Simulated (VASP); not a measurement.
# HfSi3 (P1) in VASP: single point with r2SCAN

Aim: the single point of HfSi3 with r2SCAN.

Program: VASP 6.6.1. These are calculated values, not measurements. Logs are shortened: lines on timing, memory, paths and dates and some standing lists are left out, and cuts for length are marked.

**1. The cell of the first run**

The typed cell holds 4 atoms: a = 3.861 Å, b = 3.812 Å, c = 5.273 Å, α = 68.74°, β = 67.69°, γ = 89.59°.

**2. Single point, r2SCAN**

Contents of POSCAR:

```
HfSi3
1.0
    0.0137935400      3.8612813000     -0.0246206600
    3.8119698700      0.0137935400      0.0032763900
    1.9090687400      1.9661859800     -4.5053014200
Hf Si
1 3
Direct
    0.0523840000      0.9577620000      0.9851030000
    0.4146110000      0.4964600000      0.0670570000
    0.7402920000      0.3312150000      0.4602060000
    0.2489610000      0.7561100000      0.5152130000
```

Contents of INCAR.step1:

```
PREC     = Accurate       # precision mode
ENCUT    = 550            # plane-wave cutoff, eV
ISMEAR   = -1             # smearing method
SIGMA    = 0.1            # smearing width, eV
LREAL    = False          # projectors in reciprocal space
LASPH    = True           # aspherical terms in the spheres
NELM     = 120            # most SCF steps
NBANDS   = 19             # bands
GGA      = PE             # functional
ALGO     = Normal         # electronic algorithm
EDIFF    = 1E-5           # SCF threshold, eV
LWAVE    = True           # write WAVECAR
LCHARG   = False          # write CHGCAR
GGA_COMPAT= False
```

Contents of INCAR.step2:

```
PREC     = Accurate       # precision mode
ENCUT    = 550            # plane-wave cutoff, eV
EDIFF    = 1E-6           # SCF threshold, eV
ISMEAR   = -1             # smearing method
SIGMA    = 0.1            # smearing width, eV
LREAL    = False          # projectors in reciprocal space
LASPH    = True           # aspherical terms in the spheres
NELM     = 120            # most SCF steps
ALGO     = Normal         # electronic algorithm
ISIF     = 2              # what is computed and relaxed
LWAVE    = False          # write WAVECAR
LCHARG   = False          # write CHGCAR
METAGGA  = R2SCAN         # meta-GGA
LMIXTAU  = True         
NBANDS   = 19             # bands
ISTART   = 1            
GGA_COMPAT= False
```

Contents of KPOINTS:

```
Automatic mesh
0
Gamma
  5 5 4
  0.5 0 0
```

Potentials or basis: VASP PAW PBE potentials, release 64 (Hf_pv, Si).

Launch:

```console
$ cat potpaw_PBE.64/Hf_pv/POTCAR potpaw_PBE.64/Si/POTCAR > POTCAR
$ cp INCAR.step1 INCAR
$ mpirun -np 1 vasp_std > vasp.out
$ cp INCAR.step2 INCAR
$ mpirun -np 1 vasp_std > vasp.out
```

OUTCAR:

```text
PREC = Accurate
   ENCUT = 550
   EDIFF = 1E-6
   ISMEAR = -1
   LREAL = False
   LASPH = True
   NELM = 120
   ISIF = 2
   METAGGA = R2SCAN
   ISTART = 1

 ion  position               nearest neighbor table
   1  0.052  0.958  0.985-   2 2.26   3 2.62   4 2.69   2 2.74   2 2.84   3 2.89   4 3.00   4 3.02
                             4 3.15   3 3.17   2 3.20   3 3.28
   2  0.415  0.496  0.067-   1 2.26   3 2.54   3 2.70   1 2.74   4 2.74   4 2.83   1 2.84   4 3.03
                             1 3.20
   3  0.740  0.331  0.460-   4 2.49   2 2.54   1 2.62   2 2.70   4 2.72   4 2.77   1 2.89   4 2.94
                             1 3.17   1 3.28
   4  0.249  0.756  0.515-   3 2.49   1 2.69   3 2.72   2 2.74   3 2.77   2 2.83   3 2.94   1 3.00
                             1 3.02   2 3.03   1 3.15

  LATTYP: Found a triclinic cell.
 ALAT       =     3.8119962338
 B/A-ratio  =     1.4285083409
 C/A-ratio  =     1.3696515706
 COS(alpha) =     0.0001011270
 COS(beta)  =     0.3609490836
 COS(gamma) =     0.7051258221

  Lattice vectors:

 A1 = (  -3.8119698700,  -0.0137935400,  -0.0032763900)
 A2 = (  -3.8257634100,  -3.8750748400,   0.0213442700)
 A3 = (  -1.8952752000,   1.8950953200,   4.4806807600)

Analysis of symmetry for initial positions (statically):
=====================================================================
 Subroutine PRICEL returns:
 Original cell was already a primitive cell.

 Routine SETGRP: Setting up the symmetry group for a
 triclinic supercell.

 Subroutine GETGRP returns: Found  1 space group operations
 (whereof  1 operations were pure point group operations)
 out of a pool of  2 trial point group operations.

The static configuration has the point symmetry C_1 .

Analysis of symmetry for dynamics (positions and initial velocities):
=====================================================================
 Subroutine PRICEL returns:
 Original cell was already a primitive cell.

 Routine SETGRP: Setting up the symmetry group for a
 triclinic supercell.

 Subroutine GETGRP returns: Found  1 space group operations
 (whereof  1 operations were pure point group operations)
 out of a pool of  2 trial point group operations.

The dynamic configuration has the point symmetry C_1 .

 Subroutine INISYM returns: Found  1 space group operations
 (whereof  1 operations are pure point group operations),
 and found     1 'primitive' translations

----------------------------------------------------------------------------------------

                                     Primitive cell

  volume of cell :      66.1532

  direct lattice vectors                    reciprocal lattice vectors
     0.013793540  3.861281300 -0.024620660    -0.001036775  0.259704978  0.112900107
     3.811969870  0.013793540  0.003276390     0.262236966 -0.000228886  0.111019955
     1.909068740  1.966185980 -4.505301420     0.000196372 -0.001419407 -0.222496973

  length of vectors
     3.861384430  3.811996234  5.273345394     0.283185778  0.284769572  0.222501588

  position of ions in fractional coordinates (direct lattice)
     0.052384000  0.957762000  0.985103000
     0.414611000  0.496460000  0.067057000
     0.740292000  0.331215000  0.460206000
     0.248961000  0.756110000  0.515213000

  ion indices of the primitive-cell ions
   primitive index   ion index
                 1           1
                 2           2
                 3           3
                 4           4

----------------------------------------------------------------------------------------

 KPOINTS: Automatic mesh

Automatic generation of k-mesh.
 Grid dimensions read from file:
 generate k-points for:    5    5    4

 Generating k-lattice:

  Cartesian coordinates                     Fractional coordinates (reciprocal lattice)
    -0.000207355  0.051940996  0.022580021     0.200000000  0.000000000 -0.000000000
     0.052447393 -0.000045777  0.022203991    -0.000000000  0.200000000 -0.000000000
     0.000049093 -0.000354852 -0.055624243     0.000000000  0.000000000  0.250000000

  Length of vectors
     0.056637156  0.056953914  0.055625397

  Shift w.r.t. Gamma in fractional coordinates (k-lattice)
     0.500000000  0.000000000  0.000000000

 Subroutine IBZKPT returns following result:
 ===========================================

 Found     51 irreducible k-points:

 Following reciprocal coordinates:
            Coordinates               Weight
  0.100000  0.000000  0.000000      2.000000
  0.300000  0.000000 -0.000000      2.000000
  0.500000  0.000000  0.000000      1.000000
  0.100000  0.200000  0.000000      2.000000
  0.300000  0.200000  0.000000      2.000000
  0.500000  0.200000  0.000000      2.000000
[... 16 lines left out ...]
 -0.100000  0.200000  0.250000      2.000000
  0.100000  0.400000  0.250000      2.000000
 [... further k-points ...]
   k-points           NKPTS =     51   k-points in BZ     NKDIM =     51   number of bands    NBANDS=     19
   number of dos      NEDOS =    301   number of ions     NIONS =      4
   total plane-waves  NPLWV =  36000
   dimension x,y,z NGX =    30 NGY =   30 NGZ =   40
   dimension x,y,z NGXF=    60 NGYF=   60 NGZF=   80
   ions per type =               1   3
   NGX,Y,Z   is equivalent  to a cutoff of  12.92, 13.08, 12.61 a.u.
   NGXF,Y,Z  is equivalent  to a cutoff of  25.83, 26.17, 25.22 a.u.
 SYSTEM =  unknown system
   PREC   = accura    normal or accurate (medium, high low for compatibility)
   ISTART =      1    job   : 0-new  1-cont  2-samecut
   ICHARG =      0    charge: 1-file 2-atom 10-const
   ISPIN  =      1    spin polarized calculation?
   LNONCOLLINEAR =      F non collinear calculations
   LSORBIT =      F    spin-orbit coupling
   LASPH  =      T    aspherical Exc in radial PAW
   ENCUT  =  550.0 eV  40.42 Ry    6.36 a.u.   7.38  7.29 10.08*2*pi/ulx,y,z
   NELM   =    120;   NELMIN=  2; NELMDL=  0     # of ELM steps
   EDIFF  = 0.1E-05   stopping-criterion for ELM
   LREAL  =      F    real-space projection
   EDIFFG = 0.1E-04   stopping-criterion for IOM
   NSW    =      0    number of steps for IOM
   IBRION =     -1    ionic relax: 0-MD 1-quasi-New 2-CG
   NFREE  =      0    steps in history (QN), initial steepest desc. (CG)
   ISIF   =      2    stress and relaxation
   ISYM   =      2    0-nonsym 1-usesym 2-fastsym
   POTIM  = 0.5000    time-step for ionic-motion
   TEBEG  =    0.0;   TEEND  =   0.0 temperature during run
   PSTRESS=    0.0 pullay stress
   NELECT =      22.0000    total number of electrons
   NUPDOWN=      -1.0000    fix difference up-down
   EMIN   =  10.00;   EMAX   =-10.00  energy-range for DOS
   EFERMI =   0.00;   METHOD = LEGACY
   ISMEAR =    -1;   SIGMA  =   0.10  broadening in eV -4-tet -1-fermi 0-gaus
   EFERMI_NEDOS =   21; number of points for ismear=-14 and -15
   IALGO  =     38    algorithm
   IMIX   =      4    mixing-type and parameters
     AMIX     =   0.40;   BMIX     =  1.00
     AMIX_MAG =   1.60;   BMIX_MAG =  1.00
  volume/ion in A,a.u.               =      16.54       111.61
  Fermi-wavevector in a.u.,A,eV,Ry     =   1.134224  2.143372 17.503393  1.286463
  Thomas-Fermi vector in A             =   2.270927
   LORBIT       =      0    0 simple, 1 ext, 2 COOP (PROOUT), +10 PAW based schemes
   METAGGA = R2SCAN    functional components
   LHFCALC =     F    Hartree Fock is set to
   AEXX    =    0.0000 exact exchange contribution
   IVDW    =     0    specifies the selected vdW correction
   LEPSILON=     F    determine dielectric tensor
   LRPA    =     F    only Hartree local field effects (RPA)
 non-spin polarized calculation
  energy-cutoff  :      550.00
  volume of cell :       66.15
 maximum number of plane-waves:      1956
 NGX is ok and might be reduce to    30

 number of electron      22.0000000 magnetization

 Free energy of the ion-electron system (eV)
  ---------------------------------------------------
  ext. energy  EPLUGINS =         0.00000000
  ---------------------------------------------------
  free energy    TOTEN  =       -70.27676444 eV

  energy without entropy =      -70.22338723  energy(sigma->0) =      -70.25007584

 E-fermi :   8.2567     XC(G=0): -11.8510

 val. band max:        8.2180936580   @ k =   0.5000   0.2000   0.2500
 cond. band min:       8.2718621946   @ k =   0.1000   0.0000   0.0000
 fundamental gap:      0.0537685366
 Fermi energy:         8.2566739121

 k-point     1 :       0.1000    0.0000    0.0000
  band No.  band energies     occupation
      1     -23.7585      2.00000
      2     -23.6439      2.00000
      3     -23.6048      2.00000
      4      -5.2396      2.00000
      5       1.2621      2.00000
      6       2.9360      2.00000
[... 11 lines left out ...]
     18      13.6163      0.00000
     19      14.4136      0.00000

 k-point     2 :       0.3000    0.0000   -0.0000
  band No.  band energies     occupation
      1     -23.7789      2.00000
      2     -23.6489      2.00000
      3     -23.6175      2.00000
      4      -4.2480      2.00000
      5       0.1854      2.00000
      6       1.2808      2.00000
[... 11 lines left out ...]
     18      13.3013      0.00000
     19      13.9374      0.00000

 k-point     3 :       0.5000    0.0000    0.0000
  band No.  band energies     occupation
      1     -23.7950      2.00000
      2     -23.6528      2.00000
      3     -23.6207      2.00000
      4      -2.8607      2.00000
      5      -1.7494      2.00000
      6       1.6189      2.00000
[... 11 lines left out ...]
     18      14.4426      0.00000
     19      14.9050      0.00000

 k-point     4 :       0.1000    0.2000    0.0000
  band No.  band energies     occupation
      1     -23.7761      2.00000
      2     -23.6426      2.00000
      3     -23.6177      2.00000
      4      -4.6495      2.00000
      5       0.6337      2.00000
      6       2.0308      2.00000
[... 407 lines left out ...]
     18      13.9266      0.00000
     19      14.4217      0.00000

 k-point    23 :      -0.1000    0.2000    0.2500
  band No.  band energies     occupation
      1     -23.7770      2.00000
      2     -23.6433      2.00000
      3     -23.6169      2.00000
      4      -4.5386      2.00000
      5       0.0111      2.00000
      6       2.1056      2.00000
[... 11 lines left out ...]
     18      13.2738      0.00000
     19      14.5905      0.00000

 k-point    24 :       0.1000    0.4000    0.2500
  band No.  band energies     occupation
      1     -23.8124      2.00000
      2     -23.6369      2.00000
      3     -23.6296      2.00000
      4      -3.5968      2.00000
      5      -0.6221      2.00000
      6       1.7238      2.00000
[... 11 lines left out ...]
     18      13.8124      0.00000
     19      14.5738      0.00000

 [... further k-points ...]
[... 5 lines left out ...]
  --------------------------------------------------------------------------------------
  -------------------------------------------------------------------------------------
  Total        3.5742637      1.7852415     -0.1126345     -5.1552089     -1.6306673      1.1486954
  in kB       86.5657288     43.2370812     -2.7279153   -124.8549233    -39.4934221     27.8204575
  external PRESSURE =      42.3582982 kB  Pullay stress =       0.0000000 kB

 VOLUME and BASIS-vectors are now :
 -----------------------------------------------------------------------------
  energy-cutoff  :      550.00
  volume of cell :       66.15
      direct lattice vectors                 reciprocal lattice vectors
     0.013793540  3.861281300 -0.024620660    -0.001036775  0.259704978  0.112900107
     3.811969870  0.013793540  0.003276390     0.262236966 -0.000228886  0.111019955
     1.909068740  1.966185980 -4.505301420     0.000196372 -0.001419407 -0.222496973

 POSITION                                       TOTAL-FORCE (eV/Angst)
 -----------------------------------------------------------------------------------
      5.53231      2.15238     -4.43634         4.414091     -3.654603      0.763241
      2.02623      1.73962     -0.31069        -3.744610      3.770806     -0.593794
      2.15136      3.76789     -2.09051        -0.796687     -0.216418     -0.988269
      3.86928      1.98474     -2.32484         0.127206      0.100214      0.818822
 -----------------------------------------------------------------------------------
    total drift:                               -0.000034     -0.000128      0.000097

  FREE ENERGIE OF THE ION-ELECTRON SYSTEM (eV)
  ---------------------------------------------------
  free  energy   TOTEN  =       -70.2767644441 eV

  energy  without entropy=      -70.2233872274  energy(sigma->0) =      -70.25007584
```

Run time: 3.7 min. Hardware: 1 thread of Intel Xeon (Emerald Rapids), shared host; peak memory 0.23 GiB.

Results:

| Property | Result |
| --- | --- |
| Free energy | -70.2768 eV |
| Pressure | 4.2 GPa |
| Largest force | 5.781 eV/Å |
| Band gap on the k mesh | zero (bands 11 and 12 overlap by 0.36 eV) |

Forces in eV/Å, atoms in the order of the input:
```
Hf   4.414 -3.655  0.763
Si  -3.745  3.771 -0.594
Si  -0.797 -0.216 -0.988
Si   0.127  0.100  0.819
```

Caveat: the stress differs along the axes, from -0 to 9 GPa; the PAW data sets were made with another functional, which shifts forces and pressure a little; spin-orbit coupling is left out, which moves the levels of the heavy elements.

The gap in the log of VASP goes by the Fermi energy; the results here count the filled bands.